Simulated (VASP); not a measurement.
Wanted: the native input for a VASP 6.6.1 run.

- Task: single point
- Functional: LDA
- Potentials or basis: VASP PAW LDA potentials, release 64 (Li_sv, H, F)
- Cutoff: 520 eV
- k mesh: 8 × 8 × 8
- Occupations: fermi-dirac, width 0.03 eV
- Spin: no spin polarisation
- Dipole correction: no
- Further INCAR settings: ALGO = Normal; EDIFF = 1e-06; NBANDS = 17

The structure of LiHF2 lies in POSCAR:

```
LiHF2
1.0
    1.4669835874      0.8469633691      4.3666887241
   -1.4669835874      0.8469633691      4.3666887241
    0.0000000000     -1.6939267382      4.3666887241
Li H F
1 1 2
Direct
    0.0000000000      0.0000000000      0.0000000000
    0.4869952820      0.4869952820      0.4869952820
    0.4263065980      0.4263065980      0.4263065980
    0.5866981200      0.5866981200      0.5866981200
```

This cell differs from its parent crystal: shortest bond scaled by 0.7.

The input as run:

INCAR

```
PREC = Accurate
ENCUT = 520
EDIFF = 1E-6
ISMEAR = -1
SIGMA = 0.03
LREAL = F
LASPH = T
NELM = 100
ALGO = Normal
ISIF = 2
LWAVE = F
LCHARG = F
GGA = CA
NBANDS = 17
```

KPOINTS

```
Automatic mesh
0
Gamma
  8 8 8
```

Potentials or basis: VASP PAW LDA potentials, release 64 (Li_sv, H, F).

Run with:

```bash
$ cat potpaw_LDA.64/Li_sv/POTCAR potpaw_LDA.64/H/POTCAR potpaw_LDA.64/F/POTCAR > POTCAR
$ mpirun -np 1 vasp_std > vasp.out
```

Results of the run:

```yaml
Largest_force: 19.915 eV/Å
Band_gap_on_the_k_mesh: 7.29 eV (least direct gap 7.32 eV)
```

Caveat: the cell differs from its parent crystal (shortest bond scaled by 0.7); forces of over 1 eV/Å act on the atoms, so gaps and moduli don't describe the material at rest.

Run time: 46 s on 1 thread of Intel(R) Xeon(R) Platinum 8259CL CPU @ 2.50GHz (Skylake/Cascade Lake), with other jobs on the host, peak memory 0.18 GiB.
